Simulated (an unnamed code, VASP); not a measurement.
Two plane-wave programs on NbGa2N2

```
CELL_PARAMETERS angstrom
4.17776 0.00000 0.00000
0.00000 4.17776 0.00000
0.00000 0.00000 4.13544
ATOMIC_POSITIONS crystal
Nb 0.50000 0.50000 0.00000
Ga 0.50000 0.50000 0.50000
Ga 0.00000 0.00000 0.00000
N 0.00000 0.50000 0.00000
N 0.50000 0.00000 0.00000
```

Alike in both runs: task relaxation of cell and atoms; functional PBE; k mesh 4 × 4 × 4; occupations gaussian, width 0.1 eV; no spin polarisation.

|  | VASP | unnamed code |
| --- | --- | --- |
| version | VASP 6.6.1 | unnamed code |
| potentials or method | VASP PAW PBE potentials, release 64 (Nb_sv, Ga_d, N), cutoff 600 eV | scalar-relativistic, plane waves, PAW |
| valence electrons in the cell | 49 | 49 |

```tsv
	VASP	unnamed code	unnamed code less VASP
gap on the k mesh at the Fermi level, each at its own relaxed structure (eV)	none	none	-
relaxed volume (Å³/atom)	18.97	19.31	+0.333
relaxed cell length with the largest relative difference (Å)	5.412	5.522	+0.1102
```

A gap of «none» marks a metal or a gap that the smearing closes.

The k mesh is coarse, so the values compare programs but aren't converged. Noted on VASP's run: the volume moved by over 15 %.

Cost of the runs:

- unnamed code: 44 s of wall time on 1 thread of an Arm Neoverse V1, started by `dft run input.yaml --threads 1 --pin off --max-ram 2048MiB --backend cpu --events-out ev --progress --plain --runs-dir out`.

Each time is that of a single run on a host shared with other jobs, which can slow it. The unnamed code's time covers its whole relaxation, of 12 steps. The unnamed code was a development build.
